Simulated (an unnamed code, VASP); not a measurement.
SnSe: VASP beside the unnamed code

POSCAR

```
SnSe
1.0
    4.2639007820      0.0000000000      0.0000000000
    0.0000000000      4.2639007820      0.0000000000
    0.0000000000      0.0000000000     10.9906921300
Sn Se
2 2
Direct
    0.5000000000      0.0000000000      0.3722291100
    0.0000000000      0.5000000000      0.6277708900
    0.5000000000      0.0000000000      0.6160394900
    0.0000000000      0.5000000000      0.3839605100
```

INCAR.step1

```
SYSTEM = SnSe
ALGO = Normal ; EDIFF = 1E-4
ENCUT = 520 ; GGA = PE
ISMEAR = 0 ; LASPH = .TRUE.
LCHARG = .FALSE. ; LREAL = .FALSE.
LWAVE = .TRUE. ; NBANDS = 28
NELM = 80 ; PREC = Accurate
SIGMA = 0.05
```

File INCAR.step2:

```
SYSTEM = SnSe
ALGO = Normal ; EDIFF = 1E-7
ENCUT = 520 ; ISIF = 2
ISMEAR = 0 ; ISTART = 1
LASPH = .TRUE. ; LCHARG = .TRUE.
LELF = .TRUE. ; LMIXTAU = .TRUE.
LREAL = .FALSE. ; LVHAR = .TRUE.
LWAVE = .FALSE. ; METAGGA = R2SCAN
NBANDS = 28 ; NELM = 80
PREC = Accurate ; SIGMA = 0.05
```

Contents of KPOINTS:

```
k-points
0
G
  6 6 4
  0 0 0
```

Input for the unnamed code:

```yaml
crystal:
  lattice:
    - [4.263900782, 0.0, 0.0]
    - [0.0, 4.263900782, 0.0]
    - [0.0, 0.0, 10.99069213]
  atoms:
    - { symbol: Sn, position: [0.5, 0.0, 0.37222911] }
    - { symbol: Sn, position: [0.0, 0.5, 0.62777089] }
    - { symbol: Se, position: [0.5, 0.0, 0.61603949] }
    - { symbol: Se, position: [0.0, 0.5, 0.38396051] }
basis:
  ecutwfc: 520.0
kpoints:
  mp_grid: { grid: [6, 6, 4] }
hamiltonian:
  xc: r2scan
scf:
  occupations: { method: gaussian, width: 0.05 }
output:
  forces: true
  stress: true
  eigenvalues: true
```

Change from the starting cell: strain -0.0050 x Voigt [1, 1, 0, 0, 0, 0], atoms carried along.

Alike in both runs: task single point; functional r2SCAN; k mesh 6 × 6 × 4; occupations gaussian, width 0.05 eV; no spin polarisation.

```csv
,VASP,unnamed code
version,VASP 6.6.1,unnamed code
potentials or method,"VASP PAW PBE potentials, release 64 (Sn_d, Se)","scalar-relativistic, plane waves, PAW"
plane-wave cutoff (eV),520,520
valence electrons in the cell,40,60
```

The unnamed code gave:

- gap on the k mesh at the Fermi level (eV): 1.72
- least direct gap on the mesh (eV): 1.77
- rms of the force components (eV/Å): 0.014

Task: Estimate VASP's values.

Result: gap on the k mesh at the Fermi level (eV): 1.71; least direct gap on the mesh (eV): 1.77; rms of the force components (eV/Å): 0.020.

VASP's potentials were made for PBE, not for r2SCAN. Atom by atom the forces differ by 0.008 eV/Å (rms over components). VASP's potentials hold 40 valence electrons a cell and the unnamed code's 60, so a difference there can come from the potentials and not from the codes.

Time and hardware:

- unnamed code: 17 s of wall time on 1 thread of an Intel Xeon 6975P-C (Granite Rapids), started by `dft run input.yaml --threads 1 --pin off --max-ram 2560MiB --backend cpu --events-out ev --progress --plain --runs-dir out`.

Each run was timed once on a shared host, so it is rough. A time includes anything else that the run computed. The unnamed code was a development build.
